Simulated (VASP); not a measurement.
GaSb, 2 atoms in the cell. The structure is tetragonal, space group I-4m2 (No. 119). Conventional cell: a = 4.350 Å, b = 4.350 Å, c = 6.251 Å, α = 90.00°, β = 90.00°, γ = 90.00°. Ga (site symmetry -4m2) has 4 Sb at 2.68 Å within 3.5 Å. Sb (site symmetry -4m2) has 4 Ga at 2.68 Å within 3.5 Å.  This cell differs from its parent crystal: strained cell.

- Program: VASP 6.6.1
- Task: single point
- Functional: PBE
- Potentials or basis: VASP PAW PBE potentials, release 64 (Ga_d, Sb)
- Cutoff: 500 eV
- k mesh: 10 × 10 × 10
- Occupations: gaussian, width 0.1 eV
- Spin: no spin polarisation
- Dipole correction: no
- Further INCAR settings: ALGO = Normal; EDIFF = 1e-06; NBANDS = 16

Potentials or basis: VASP PAW PBE potentials, release 64 (Ga_d, Sb).

Launch:

```sh
$ cat potpaw_PBE.64/Ga_d/POTCAR potpaw_PBE.64/Sb/POTCAR > POTCAR
$ mpirun -np 1 vasp_std > vasp.out
```

Hardware: 1 thread of Intel Xeon 8481C, on a shared host.

Estimate the wall time of this run.

It took 70 s on 1 thread of Intel Xeon 8481C, with other jobs on the host, peak memory 0.24 GiB. Counts: scf iterations 12, k points 102.
